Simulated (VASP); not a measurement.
Set up this calculation in VASP 6.6.1, as the native input.

```
Task                   : single point
Functional             : r2SCAN
Potentials or basis    : VASP PAW PBE potentials, release 64 (Mn_pv)
Cutoff                 : 520 eV
k mesh                 : 11 × 11 × 11
Occupations            : fermi-dirac, width 0.05 eV
Spin                   : collinear spin, antiferromagnetic start
Starting moments       : [3.833, -3.833] μB
Dipole correction      : no
Further INCAR settings : ALGO = Normal; EDIFF = 1e-06; NBANDS = 24
```

The system is Mn.

```
CELL_PARAMETERS angstrom
3.01747 0.00000 0.00000
0.00000 3.01747 0.00000
0.00000 0.00000 3.01747
ATOMIC_POSITIONS crystal
Mn 0.00000 0.00000 0.00000
Mn 0.50000 0.50000 0.50000
```

This isn't the form of Mn at room conditions, which is a 58-atom cubic cell.

The input as run:

POSCAR

```
Mn
1.0
    3.0174729086      0.0000000000      0.0000000000
    0.0000000000      3.0174729086      0.0000000000
    0.0000000000      0.0000000000      3.0174729086
Mn
2
Direct
    0.0000000000      0.0000000000      0.0000000000
    0.5000000000      0.5000000000      0.5000000000
```

INCAR.step1

```
SYSTEM = Mn
ALGO = Normal
EDIFF = 1E-4
ENCUT = 520
GGA = PE
ISMEAR = -1
ISPIN = 2
LASPH = .TRUE.
LCHARG = .FALSE.
LMAXMIX = 4
LREAL = .FALSE.
LWAVE = .TRUE.
MAGMOM = 3.833 -3.833
NBANDS = 24
NELM = 150
PREC = Accurate
SIGMA = 0.05
```

INCAR.step2

```
SYSTEM = Mn
ALGO = Normal
EDIFF = 1E-6
ENCUT = 520
ISIF = 2
ISMEAR = -1
ISPIN = 2
ISTART = 1
LASPH = .TRUE.
LCHARG = .TRUE.
LELF = .TRUE.
LMAXMIX = 4
LMIXTAU = .TRUE.
LORBIT = 11
LREAL = .FALSE.
LVHAR = .TRUE.
LWAVE = .FALSE.
MAGMOM = 3.833 -3.833
METAGGA = R2SCAN
NBANDS = 24
NELM = 150
PREC = Accurate
SIGMA = 0.05
```

KPOINTS

```
k-points
0
G
  11 11 11
  0 0 0
```

Potentials or basis: VASP PAW PBE potentials, release 64 (Mn_pv).

The run is started by

```console
$ cat potpaw_PBE.64/Mn_pv/POTCAR > POTCAR
$ cp INCAR.step1 INCAR
$ mpirun -np 1 vasp_std > vasp.out
$ cp INCAR.step2 INCAR
$ mpirun -np 1 vasp_std > vasp.out
```

Results of the run:

```
Pressure                                              : 8.2 GPa
Band gap on the k mesh                                : zero (filled and empty bands overlap)
Net moment                                            : 0.00 μB per cell
Site moments                                          : Mn +3.69, -3.69 μB
Valence electrons inside the program's atomic spheres : Mn 11.63
```

Caveat: the cell stands under pressure; the antiferromagnetic order is the one typed at the start, and another may lie lower; the PAW data sets were made with another functional, which shifts forces and pressure a little.

Run time: 64 s on 1 thread of Intel(R) Xeon(R) 6975P-C (Granite Rapids), with other jobs on the host, peak memory 0.18 GiB.
